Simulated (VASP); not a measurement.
# LiPr3N2 (P3m1) in VASP: single point with PBE

Aim: the single point of LiPr3N2 with PBE.

Program: VASP 6.6.1. These are calculated values, not measurements. Logs are shortened: lines on timing, memory, paths and dates and some standing lists are left out, and cuts for length are marked.

**1. The cell of the first run**

It takes space group P3m1 (No. 156, trigonal). The conventional cell has a = 3.887 Å, b = 3.887 Å, c = 12.290 Å, α = 90.00°, β = 90.00°, γ = 120.00°. Within 4.4 Å of Li (site symmetry 3m) lie 4 Pr at 3.33 to 3.42 Å and 6 Li at 3.89 Å. Pr (site symmetry 3m) has 4 N at 2.39 to 2.47 Å within 3.2 Å. Within 3.0 Å of Pr (site symmetry 3m) lie 1 N at 2.29 Å. Within 3.1 Å of Pr (site symmetry 3m) lie 3 N at 2.38 Å. Within 3.1 Å of N (site symmetry 3m) lie 4 Pr at 2.38 to 2.47 Å. N (site symmetry 3m) has 4 Pr at 2.29 to 2.39 Å within 3.0 Å.

The cell was built from a structure type or drawn by symmetry, and may not be a known phase.

**2. Single point, PBE**

INCAR

```
PREC = Accurate ; ENCUT = 750
EDIFF = 1E-6 ; ISMEAR = 0
SIGMA = 0.1 ; LREAL = False
LASPH = True ; NELM = 200
ALGO = Normal ; ISIF = 2
LWAVE = False ; LCHARG = True
GGA = PE ; LELF = True
LVHAR = True ; NBANDS = 32
GGA_COMPAT = False ; LMAXMIX = 6
```

KPOINTS

```
Automatic mesh
0
Gamma
  12 12 4
```

POSCAR

```
LiPr3N2
1.0
    3.8869050606      0.0000000000      0.0000000000
   -1.9434525303      3.3661585246      0.0000000000
    0.0000000000      0.0000000000     12.2901153949
Li Pr N
1 3 2
Direct
    0.3333333333      0.6666666667      0.7022607190
    0.0000000000      0.0000000000      0.2384145667
    0.6666666667      0.3333333333      0.4922117271
    0.3333333333      0.6666666667      0.9734484660
    0.0000000000      0.0000000000      0.0374000502
    0.6666666667      0.3333333333      0.3062644409
```

Potentials or basis: VASP PAW PBE potentials, release 64 (Li_sv, Pr_3, N), 4f in core.

Launch:

```
> cat potpaw_PBE.64/Li_sv/POTCAR potpaw_PBE.64/Pr_3/POTCAR potpaw_PBE.64/N/POTCAR > POTCAR
> mpirun -np 1 vasp_std > vasp.out
```

OUTCAR:

```text
PREC = Accurate
   ENCUT = 750
   EDIFF = 1E-6
   ISMEAR = 0
   LREAL = False
   LASPH = True
   NELM = 200
   ISIF = 2
   GGA = PE

 ion  position               nearest neighbor table
   1  0.333  0.667  0.702-
   2  0.000  0.000  0.238-   6 2.39   6 2.39   6 2.39   5 2.47   3 3.84   3 3.84   3 3.84
   3  0.667  0.333  0.492-   6 2.29   2 3.84   2 3.84   2 3.84
   4  0.333  0.667  0.973-   5 2.38   5 2.38   5 2.38
   5  0.000  0.000  0.037-   4 2.38   4 2.38   4 2.38   2 2.47
   6  0.667  0.333  0.306-   3 2.29   2 2.39   2 2.39   2 2.39

  LATTYP: Found a hexagonal cell.
 ALAT       =     3.8869050606
 C/A-ratio  =     3.1619283732

  Lattice vectors:

 A1 = (   3.8869050606,   0.0000000000,   0.0000000000)
 A2 = (  -1.9434525303,   3.3661585246,   0.0000000000)
 A3 = (   0.0000000000,   0.0000000000,  12.2901153949)

Analysis of symmetry for initial positions (statically):
=====================================================================
 Subroutine PRICEL returns:
 Original cell was already a primitive cell.

 Routine SETGRP: Setting up the symmetry group for a
 hexagonal supercell.

 Subroutine GETGRP returns: Found  6 space group operations
 (whereof  6 operations were pure point group operations)
 out of a pool of 24 trial point group operations.

The static configuration has the point symmetry C_3v.

Analysis of symmetry for dynamics (positions and initial velocities):
=====================================================================
 Subroutine PRICEL returns:
 Original cell was already a primitive cell.

 Routine SETGRP: Setting up the symmetry group for a
 hexagonal supercell.

 Subroutine GETGRP returns: Found  6 space group operations
 (whereof  6 operations were pure point group operations)
 out of a pool of 24 trial point group operations.

The dynamic configuration has the point symmetry C_3v.

 Subroutine INISYM returns: Found  6 space group operations
 (whereof  6 operations are pure point group operations),
 and found     1 'primitive' translations

----------------------------------------------------------------------------------------

                                     Primitive cell

  volume of cell :     160.8031

  direct lattice vectors                    reciprocal lattice vectors
     3.886905061  0.000000000  0.000000000     0.257274100  0.148537271  0.000000000
    -1.943452530  3.366158525  0.000000000     0.000000000  0.297074541  0.000000000
     0.000000000  0.000000000 12.290115395     0.000000000  0.000000000  0.081366201

  length of vectors
     3.886905061  3.886905061 12.290115395     0.297074541  0.297074541  0.081366201

  position of ions in fractional coordinates (direct lattice)
     0.333333333  0.666666667  0.702260719
     0.000000000  0.000000000  0.238414567
     0.666666667  0.333333333  0.492211727
     0.333333333  0.666666667  0.973448466
     0.000000000  0.000000000  0.037400050
     0.666666667  0.333333333  0.306264441

  ion indices of the primitive-cell ions
   primitive index   ion index
                 1           1
                 2           2
                 3           3
                 4           4
                 5           5
                 6           6

----------------------------------------------------------------------------------------

 KPOINTS: Automatic mesh

Automatic generation of k-mesh.
 Grid dimensions read from file:
 generate k-points for:   12   12    4

 Generating k-lattice:

  Cartesian coordinates                     Fractional coordinates (reciprocal lattice)
     0.021439508  0.012378106  0.000000000     0.083333333  0.000000000  0.000000000
     0.000000000  0.024756212  0.000000000     0.000000000  0.083333333  0.000000000
     0.000000000  0.000000000  0.020341550     0.000000000  0.000000000  0.250000000

  Length of vectors
     0.024756212  0.024756212  0.020341550

  Shift w.r.t. Gamma in fractional coordinates (k-lattice)
     0.000000000  0.000000000  0.000000000

 Subroutine IBZKPT returns following result:
 ===========================================

 Found     69 irreducible k-points:

 Following reciprocal coordinates:
            Coordinates               Weight
  0.000000  0.000000  0.000000      1.000000
  0.083333  0.000000  0.000000      6.000000
  0.166667 -0.000000  0.000000      6.000000
  0.250000  0.000000  0.000000      6.000000
  0.333333  0.000000  0.000000      6.000000
  0.416667  0.000000  0.000000      6.000000
[... 16 lines left out ...]
  0.166667 -0.000000  0.250000      6.000000
  0.000000  0.166667  0.250000      6.000000
 [... further k-points ...]
   k-points           NKPTS =     69   k-points in BZ     NKDIM =     69   number of bands    NBANDS=     32
   number of dos      NEDOS =    301   number of ions     NIONS =      6
   total plane-waves  NPLWV = 145152
   dimension x,y,z NGX =    36 NGY =   36 NGZ =  112
   dimension x,y,z NGXF=    72 NGYF=   72 NGZF=  224
   ions per type =               1   3   2
   NGX,Y,Z   is equivalent  to a cutoff of  15.40, 15.40, 15.15 a.u.
   NGXF,Y,Z  is equivalent  to a cutoff of  30.79, 30.79, 30.30 a.u.
 SYSTEM =  unknown system
   PREC   = accura    normal or accurate (medium, high low for compatibility)
   ISTART =      0    job   : 0-new  1-cont  2-samecut
   ICHARG =      2    charge: 1-file 2-atom 10-const
   ISPIN  =      1    spin polarized calculation?
   LNONCOLLINEAR =      F non collinear calculations
   LSORBIT =      F    spin-orbit coupling
   LASPH  =      T    aspherical Exc in radial PAW
   ENCUT  =  750.0 eV  55.12 Ry    7.42 a.u.   8.68  8.68 27.44*2*pi/ulx,y,z
   NELM   =    200;   NELMIN=  2; NELMDL= -5     # of ELM steps
   EDIFF  = 0.1E-05   stopping-criterion for ELM
   LREAL  =      F    real-space projection
   EDIFFG = 0.1E-04   stopping-criterion for IOM
   NSW    =      0    number of steps for IOM
   IBRION =     -1    ionic relax: 0-MD 1-quasi-New 2-CG
   NFREE  =      0    steps in history (QN), initial steepest desc. (CG)
   ISIF   =      2    stress and relaxation
   ISYM   =      2    0-nonsym 1-usesym 2-fastsym
   POTIM  = 0.5000    time-step for ionic-motion
   TEBEG  =    0.0;   TEEND  =   0.0 temperature during run
   PSTRESS=    0.0 pullay stress
   NELECT =      46.0000    total number of electrons
   NUPDOWN=      -1.0000    fix difference up-down
   EMIN   =  10.00;   EMAX   =-10.00  energy-range for DOS
   EFERMI =   0.00;   METHOD = LEGACY
   ISMEAR =     0;   SIGMA  =   0.10  broadening in eV -4-tet -1-fermi 0-gaus
   EFERMI_NEDOS =   21; number of points for ismear=-14 and -15
   IALGO  =     38    algorithm
   IMIX   =      4    mixing-type and parameters
     AMIX     =   0.40;   BMIX     =  1.00
     AMIX_MAG =   1.60;   BMIX_MAG =  1.00
  volume/ion in A,a.u.               =      26.80       180.86
  Fermi-wavevector in a.u.,A,eV,Ry     =   1.078688  2.038425 15.831309  1.163568
  Thomas-Fermi vector in A             =   2.214634
   LORBIT       =      0    0 simple, 1 ext, 2 COOP (PROOUT), +10 PAW based schemes
   GGA     = PE    functional components
   LHFCALC =     F    Hartree Fock is set to
   AEXX    =    0.0000 exact exchange contribution
   IVDW    =     0    specifies the selected vdW correction
   LEPSILON=     F    determine dielectric tensor
   LRPA    =     F    only Hartree local field effects (RPA)
 non-spin polarized calculation
 Gauss-broadening in eV      SIGMA  =   0.10
  energy-cutoff  :      750.00
  volume of cell :      160.80
 maximum number of plane-waves:      7540
 NGX is ok and might be reduce to    36
   NGX = 17   NGY = 17   NGZ = 55

 number of electron      46.0000005 magnetization

 Free energy of the ion-electron system (eV)
  ---------------------------------------------------
  ext. energy  EPLUGINS =         0.00000000
  ---------------------------------------------------
  free energy    TOTEN  =       -36.87463021 eV

  energy without entropy =      -36.85985210  energy(sigma->0) =      -36.86724115

 E-fermi :   2.8435     XC(G=0):  -8.7434

 val. band max:        2.8337438752   @ k =   0.3333   0.3333   0.0000
 cond. band min:       2.8489785029   @ k =   0.3333   0.3333   0.2500
 fundamental gap:      0.0152346277
 Fermi energy:         2.8435233329

 k-point     1 :       0.0000    0.0000    0.0000
  band No.  band energies     occupation
      1     -44.2361      2.00000
      2     -33.8187      2.00000
      3     -33.6231      2.00000
      4     -33.3583      2.00000
      5     -16.3413      2.00000
      6     -16.0423      2.00000
[... 24 lines left out ...]
     31       5.7849      0.00000
     32       5.7849      0.00000

 k-point     2 :       0.0833    0.0000    0.0000
  band No.  band energies     occupation
      1     -44.2361      2.00000
      2     -33.8144      2.00000
      3     -33.6195      2.00000
      4     -33.3541      2.00000
      5     -16.3337      2.00000
      6     -16.0474      2.00000
[... 24 lines left out ...]
     31       5.7643      0.00000
     32       5.8375      0.00000

 k-point     3 :       0.1667   -0.0000    0.0000
  band No.  band energies     occupation
      1     -44.2360      2.00000
      2     -33.8025      2.00000
      3     -33.6098      2.00000
      4     -33.3426      2.00000
      5     -16.3229      2.00000
      6     -16.0750      2.00000
[... 24 lines left out ...]
     31       5.8468      0.00000
     32       5.9100      0.00000

 k-point     4 :       0.2500    0.0000    0.0000
  band No.  band energies     occupation
      1     -44.2358      2.00000
      2     -33.7861      2.00000
      3     -33.5966      2.00000
      4     -33.3269      2.00000
      5     -16.3526      2.00000
      6     -16.1674      2.00000
[... 654 lines left out ...]
     31       5.6925      0.00000
     32       5.8526      0.00000

 k-point    23 :       0.1667   -0.0000    0.2500
  band No.  band energies     occupation
      1     -44.2360      2.00000
      2     -33.8025      2.00000
      3     -33.6098      2.00000
      4     -33.3426      2.00000
      5     -16.3231      2.00000
      6     -16.0747      2.00000
[... 24 lines left out ...]
     31       5.8469      0.00000
     32       5.8615      0.00000

 k-point    24 :       0.0000    0.1667    0.2500
  band No.  band energies     occupation
      1     -44.2360      2.00000
      2     -33.8025      2.00000
      3     -33.6098      2.00000
      4     -33.3426      2.00000
      5     -16.3231      2.00000
      6     -16.0747      2.00000
[... 24 lines left out ...]
     31       5.8143      0.00000
     32       5.8964      0.00000

 [... further k-points ...]

------------------------ aborting loop because EDIFF is reached ----------------------------------------

  FORCE on cell =-STRESS in cart. coord.  units (eV):
  Direction    XX          YY          ZZ          XY          YZ          ZX
  --------------------------------------------------------------------------------------
  -------------------------------------------------------------------------------------
  Total       -0.0977526     -0.0977526     -0.1258211      0.0000000      0.0000000     -0.0000000
  in kB       -0.9739670     -0.9739670     -1.2536303      0.0000000      0.0000000     -0.0000000
  external PRESSURE =      -1.0671881 kB  Pullay stress =       0.0000000 kB

 VOLUME and BASIS-vectors are now :
 -----------------------------------------------------------------------------
  energy-cutoff  :      750.00
  volume of cell :      160.80
      direct lattice vectors                 reciprocal lattice vectors
     3.886905061  0.000000000  0.000000000     0.257274100  0.148537271  0.000000000
    -1.943452530  3.366158525  0.000000000     0.000000000  0.297074541  0.000000000
     0.000000000  0.000000000 12.290115395     0.000000000  0.000000000  0.081366201

 POSITION                                       TOTAL-FORCE (eV/Angst)
 -----------------------------------------------------------------------------------
     -0.00000      2.24411      8.63087        -0.000000     -0.000000      0.003126
      0.00000      0.00000      2.93014        -0.000000      0.000000      0.011196
      1.94345      1.12205      6.04934         0.000000     -0.000000     -0.024585
     -0.00000      2.24411     11.96379        -0.000000     -0.000000      0.012448
      0.00000      0.00000      0.45965        -0.000000      0.000000     -0.004408
      1.94345      1.12205      3.76403        -0.000000      0.000000      0.002223
 -----------------------------------------------------------------------------------
    total drift:                               -0.000000      0.000000      0.000187

  FREE ENERGIE OF THE ION-ELECTRON SYSTEM (eV)
  ---------------------------------------------------
  free  energy   TOTEN  =       -36.8746302103 eV

  energy  without entropy=      -36.8598520997  energy(sigma->0) =      -36.86724115
```

Run time: 6.7 min. Hardware: 1 thread of AMD EPYC 9R45 (Zen 5), shared host; peak memory 0.71 GiB.

Results:

| Item | Value |
| --- | --- |
| Free energy | -36.8746 eV |
| Pressure | -0.1 GPa |
| Largest force | 0.025 eV/Å |
| Band gap on the k mesh | zero (bands 23 and 24 overlap by 0.17 eV) |

Forces on the atoms (eV/Å):
```
Li   0.000  0.000  0.003
Pr   0.000  0.000  0.011
Pr   0.000  0.000 -0.025
Pr   0.000  0.000  0.012
N    0.000  0.000 -0.004
N    0.000  0.000  0.002
```

Caveat: spin-orbit coupling is left out, which moves the levels of the heavy elements; the 4f electrons are frozen in the core, so they carry no moment and show no levels; the run has no spin polarisation. Spin polarisation is off, so any magnetic state and its effect on volume and gap are missing.
